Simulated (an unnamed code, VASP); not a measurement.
AlN: VASP beside the unnamed code

File INCAR:

```
SYSTEM = AlN
PREC     = Accurate       ! precision mode
ENCUT    = 600            ! plane-wave cutoff, eV
EDIFF    = 1E-6           ! SCF threshold, eV
ISMEAR   = -1             ! smearing method
SIGMA    = 0.01           ! smearing width, eV
LREAL    = .False.        ! projectors in reciprocal space
LASPH    = .True.         ! aspherical terms in the spheres
NELM     = 120            ! most SCF steps
ALGO     = Normal         ! electronic algorithm
ISIF     = 2              ! what is computed and relaxed
LWAVE    = .False.        ! write WAVECAR
LCHARG   = .True.         ! write CHGCAR
LELF     = .True.         ! ELF
LVHAR    = .True.       
NBANDS   = 11             ! bands
GGA_COMPAT= .False.
```

File KPOINTS:

```
Automatic mesh
0
Gamma
  12 12 12
  0 0 0
```

Contents of POSCAR:

```
AlN
1.0
   -0.0197800000      1.9681100000      1.9681100000
    1.9681100000     -0.0197800000      1.9681100000
    1.9681100000      1.9681100000     -0.0197800000
Al N
1 1
Direct
    0.0000000000      0.0000000000      0.0000000000
    0.5000000000      0.5000000000      0.5000000000
```

Input for the unnamed code:

```yaml
crystal:
  lattice:
    - [-0.01978, 1.96811, 1.96811]
    - [1.96811, -0.01978, 1.96811]
    - [1.96811, 1.96811, -0.01978]
  atoms:
    - { symbol: Al, position: [0.0, 0.0, 0.0] }
    - { symbol: "N", position: [0.5, 0.5, 0.5] }
kpoints:
  mp_grid: { grid: [12, 12, 12] }
  band_path:
    path:
      - [0.0, 0.0, 0.0]
      - [0.5, 0.5, 0.5]
      - [0.2525443832, 0.5, 0.7474556168]
      - [-0.2525443832, 0.2525443832, 0.5]
      - [0.0, 0.0, 0.5]
      - [0.0, 0.0, 0.0]
      - [-0.3762721916, 0.0, 0.3762721916]
      - [0.0, 0.3762721916, 0.6237278084]
      - [0.0, 0.5, 0.5]
    npoints: 5
scf:
  occupations: { method: fermi_dirac, width: 0.01 }
hamiltonian:
  xc: lda
  pseudopotentials: { kind: all_electron, lapw: { basis_error: 0.0005 } }
output:
  forces: true
  stress: true
  eigenvalues: true
```

Change from the starting cell: equal xy, yz and zx shear strains of -1 %.

Alike in both runs: task single point; functional LDA; k mesh 12 × 12 × 12; occupations fermi-dirac, width 0.01 eV; no spin polarisation.

```csv
,VASP,unnamed code
version,VASP 6.6.1,unnamed code
potentials or method,"VASP PAW LDA potentials, release 64 (Al, N), cutoff 600 eV","all-electron LAPW, scalar-relativistic"
```

```tsv
	VASP	unnamed code	unnamed code less VASP
gap on the k mesh at the Fermi level (eV)	4.77	4.78	+0.008
pressure (GPa)	13.1	12.5	-0.65
traceless stress, the component that is largest in VASP (GPa)	3.40	3.40	0.000
```

LDA's correlation is that of Perdew and Zunger in VASP and of Perdew and Wang (1992) in the unnamed code. The unnamed code ran all-electron here, and VASP with PAW potentials.

Time and hardware:

|  | VASP | unnamed code |
| --- | --- | --- |
| wall time | not given | 16 s |
| run on | 1 core | 1 thread |
| processor | Intel Xeon 8259CL | Arm Neoverse V2 |
| launch command | `mpirun -np 1 vasp_std > vasp.out` | `dft run input.yaml --threads 1 --pin off --max-ram 3072MiB --backend cpu --events-out ev --progress --plain --runs-dir out` |

Each run was timed once on a host shared with other jobs, which can slow it. A run may also have computed things that aren't shown. The unnamed code was a development build. These times show the scale of the cost.
